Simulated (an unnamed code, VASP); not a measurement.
# Two plane-wave programs on GaSb

Contents of POSCAR:

```
GaSb
1.0
    0.0817567680      3.1476355680      3.1476355680
    3.1476355680      0.0817567680      3.1476355680
    3.1476355680      3.1476355680      0.0817567680
Ga Sb
1 1
Direct
    0.0014451482      0.0014451482      0.0014451482
    0.2485548518      0.2485548518      0.2485548518
```

File INCAR.step1:

```
PREC = Accurate
ENCUT = 520
ISMEAR = -1
SIGMA = 0.02
LREAL = F
LASPH = T
NELM = 80
NBANDS = 16
GGA = PE
ALGO = Normal
EDIFF = 1E-4
LWAVE = T
LCHARG = F
```

INCAR.step2

```
PREC = Accurate
ENCUT = 520
EDIFF = 1E-7
ISMEAR = -1
SIGMA = 0.02
LREAL = F
LASPH = T
NELM = 80
ALGO = Normal
ISIF = 2
LWAVE = F
LCHARG = T
METAGGA = R2SCAN
LMIXTAU = T
LELF = T
LVHAR = T
NBANDS = 16
ISTART = 1
```

File KPOINTS:

```
regular mesh
0
Gamma
  8 8 8
```

Input for the unnamed code:

```yaml
crystal:
  lattice:
    - [0.081756768, 3.147635568, 3.147635568]
    - [3.147635568, 0.081756768, 3.147635568]
    - [3.147635568, 3.147635568, 0.081756768]
  atoms:
    - { symbol: Ga, position: [0.0014451482, 0.0014451482, 0.0014451482] }
    - { symbol: Sb, position: [0.2485548518, 0.2485548518, 0.2485548518] }
kpoints:
  mp_grid: { grid: [8, 8, 8] }
  band_path:
    path:
      - [0.0, 0.0, 0.0]
      - [-0.5, -0.5, 0.0]
      - [-0.375, -0.375, 0.25]
      - [-0.375, 0.0, 0.375]
      - [0.0, 0.0, 0.5]
      - [-0.5, -0.25, 0.25]
    npoints: 1
hamiltonian:
  xc: r2scan
scf:
  occupations: { method: fermi_dirac, width: 0.02 }
  n_extra_bands: 4
output:
  forces: true
  stress: true
  eigenvalues: true
```

Change from the starting cell: shear_111 strain +4.0%.

Alike in both runs: task single point; functional r2SCAN; k mesh 8 × 8 × 8; occupations fermi-dirac, width 0.02 eV; no spin polarisation.

|  | VASP | unnamed code |
| --- | --- | --- |
| version | VASP 6.6.1 | unnamed code |
| potentials or method | VASP PAW PBE potentials, release 64 (Ga_d, Sb) | plane waves, PAW |
| plane-wave cutoff (eV) | 520 | 500 |
| valence electrons in the cell | 18 | 28 |

The unnamed code gave:

```
pressure (GPa)                                                : -1.8
traceless stress, the component that is largest in VASP (GPa) : -1.07
```

**Question.** Estimate VASP's values.

**Answer.** Pressure (GPa): -1.7; traceless stress, the component that is largest in VASP (GPa): -1.08.

VASP's potentials were made for PBE, not for r2SCAN. VASP's potentials hold 18 valence electrons a cell and the unnamed code's 28, so a difference there can come from the potentials and not from the codes.

Neither program's run includes spin-orbit coupling.
